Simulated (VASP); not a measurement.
Write the native input for VASP 6.6.1 that does the following.

```
Task                   : single point
Functional             : PBEsol
Potentials or basis    : VASP PAW PBE potentials, release 64 (In_d, Ga_d, N)
Cutoff                 : 600 eV
k mesh                 : 15 × 15 × 4
Occupations            : gaussian, width 0.15 eV
Spin                   : no spin polarisation
Dipole correction      : no
Further INCAR settings : ALGO = Normal; EDIFF = 1e-06; NBANDS = 46
```

The structure of In3GaN4 lies in POSCAR:

```
In3GaN4
1.0
    3.4471776018      0.0000000000      0.0000000000
   -1.7235888009      2.9853433745      0.0000000000
    0.0000000000      0.0000000000     11.2359364519
In Ga N
3 1 4
Direct
    0.0000000000      0.0000000000      0.7493479481
    0.3333333333      0.6666666667      0.0086619468
    0.3333333333      0.6666666667      0.4898340215
    0.0000000000      0.0000000000      0.2468741492
    0.0000000000      0.0000000000      0.0751037456
    0.0000000000      0.0000000000      0.5578120629
    0.3333333333      0.6666666667      0.2960726378
    0.3333333333      0.6666666667      0.8170914881
```

One way to write it, as run:

INCAR

```
SYSTEM = In3GaN4
PREC     = Accurate       ! precision mode
ENCUT    = 600            ! plane-wave cutoff, eV
EDIFF    = 1E-6           ! SCF threshold, eV
ISMEAR   = 0              ! smearing method
SIGMA    = 0.15           ! smearing width, eV
LREAL    = .FALSE.        ! projectors in reciprocal space
LASPH    = .TRUE.         ! aspherical terms in the spheres
NELM     = 120            ! most SCF steps
ALGO     = Normal         ! electronic algorithm
ISIF     = 2              ! what is computed and relaxed
LWAVE    = .FALSE.        ! write WAVECAR
LCHARG   = .TRUE.         ! write CHGCAR
GGA      = PS             ! functional
LELF     = .TRUE.         ! ELF
LVHAR    = .TRUE.       
NBANDS   = 46             ! bands
GGA_COMPAT= .FALSE.
```

KPOINTS

```
Automatic mesh
0
G
  15 15 4
  0 0 0
```

Potentials or basis: VASP PAW PBE potentials, release 64 (In_d, Ga_d, N).

Run with:

```bash
$ cat potpaw_PBE.64/In_d/POTCAR potpaw_PBE.64/Ga_d/POTCAR potpaw_PBE.64/N/POTCAR > POTCAR
$ mpirun -np 1 vasp_std > vasp.out
```

It gave:

The pressure is 0.0 GPa, the largest force is 0.030 eV/Å and the band gap on the k mesh is zero (filled and empty bands touch).

Caveat: semilocal functionals underestimate gaps, and a narrow one can read as zero; the PAW data sets were made with another functional, which shifts forces and pressure a little; spin-orbit coupling is left out, which moves the levels of the heavy elements.

Wall time 19 min on 1 thread of Oxide Virtual Turin-like Processor, on a shared host, peak memory 0.61 GiB.
